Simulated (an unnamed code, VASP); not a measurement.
Cu: VASP beside the unnamed code

File INCAR:

```
SYSTEM = Cu
ALGO = Normal
EDIFF = 1E-7
ENCUT = 520
ISIF = 2
ISMEAR = 1
LASPH = .TRUE.
LCHARG = .FALSE.
LREAL = .FALSE.
LWAVE = .FALSE.
NBANDS = 12
NELM = 80
PREC = Accurate
SIGMA = 0.1
```

The input KPOINTS:

```
k-points
0
G
  15 15 15
  0 0 0
```

The input POSCAR:

```
Cu
1.0
    0.0000000000      1.7588202533      1.7588202533
    1.7588202533      0.0000000000      1.7588202533
    1.7588202533      1.7588202533      0.0000000000
Cu
1
Direct
    0.0000000000      0.0000000000      0.0000000000
```

Input for the unnamed code:

```yaml
crystal:
  lattice:
    - [0.0, 1.7588202533, 1.7588202533]
    - [1.7588202533, 0.0, 1.7588202533]
    - [1.7588202533, 1.7588202533, 0.0]
  atoms:
    - { symbol: Cu, position: [0.0, 0.0, 0.0] }
hamiltonian:
  xc: lda
  pseudopotentials:
    kind: paw
    paw:
      Cu: "pseudopotentials/Cu.paw"
basis:
  ecutwfc: 420
  fft_grid_basis: typed
kpoints:
  mp_grid: { grid: [15, 15, 15], shift: [0, 0, 0] }
magnetization:
  spin_polarized: false
scf:
  occupations: { method: methfessel_paxton, width: 0.1 }
  lower_state_search: "off"
output:
  stress: true
  write_density: true
  write_potential: true
  elf: true
  volumetric_format: npy
```

Alike in both runs: task single point; functional LDA; k mesh 15 × 15 × 15; occupations methfessel-paxton of order 1, width 0.1 eV; no spin polarisation.

```csv
,VASP,unnamed code
version,VASP 6.6.1,unnamed code
potentials or method,"VASP PAW LDA potentials, release 64 (Cu), cutoff 520 eV","plane waves (420 eV) with PAW, scalar-relativistic"
valence electrons in the cell,11,19
```

```tsv
	VASP	unnamed code	unnamed code less VASP
pressure (GPa)	0.7	-0.1	-0.83
```

LDA's correlation is that of Perdew and Zunger in VASP and of Perdew and Wang (1992) in the unnamed code. VASP's potentials hold 11 valence electrons a cell and the unnamed code's 19, so a difference there can come from the potentials and not from the codes.

Cost of the runs:

|  | VASP | unnamed code |
| --- | --- | --- |
| wall time | not given | 1.7 s |
| run on | 1 core | 2 threads |
| processor | Intel Xeon 6975P-C | Arm Neoverse N1 |
| launch command | `mpirun -np 1 vasp_std > vasp.out` | `dft run input.yaml --threads 2 --pin off --max-ram 5120MiB --backend cpu --events-out ev --progress --plain --runs-dir out` |

Each time is that of a single run on a host shared with other jobs, which can slow it. A time includes anything else that the run computed. The unnamed code was a development build. These times show the scale of the cost.
